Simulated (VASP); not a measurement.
Here is a VASP 6.6.1 calculation.

The input INCAR:

```
PREC = Accurate
ENCUT = 500
EDIFF = 1E-6
ISMEAR = 0
SIGMA = 0.05
LREAL = F
LASPH = T
NELM = 120
ALGO = Normal
ISIF = 2
LWAVE = F
LCHARG = T
GGA = PE
LELF = T
LVHAR = T
NBANDS = 20
GGA_COMPAT = F
```

Contents of KPOINTS:

```
Automatic mesh
0
Gamma
  4 4 4
```

Contents of POSCAR:

```
RaSbPt
1.0
    4.6076122996      0.0000000000      0.0000000000
   -2.3038061498      3.9903093022      0.0000000000
    0.0000000000      0.0000000000      5.2106623903
Ra Pt Sb
1 1 1
Direct
    0.0000000000      0.0000000000      0.0000000000
    0.3333333333      0.6666666667      0.5000000000
    0.6666666667      0.3333333333      0.5000000000
```

Potentials or basis: VASP PAW PBE potentials, release 64 (Ra_sv, Pt, Sb).

Run with:

```sh
$ cat potpaw_PBE.64/Ra_sv/POTCAR potpaw_PBE.64/Pt/POTCAR potpaw_PBE.64/Sb/POTCAR > POTCAR
$ mpirun -np 1 vasp_std > vasp.out
```

(1) What does it give for the band gap on the k mesh?

(2) Estimate the pressure.

Results:

(1) zero (an odd number of electrons rules out a gap without spin polarisation).

(2) 0.1 GPa.

Caveat: the k points lie up to 0.39 Å⁻¹ apart, too coarse for converged energies and pressures of a metal; spin-orbit coupling is left out, which moves the levels of the heavy elements.

The PBE single point behind this (3 atoms in its input) took 55 s on one MPI rank of Intel Xeon 8259CL. The host was shared with other jobs, which can slow a run.
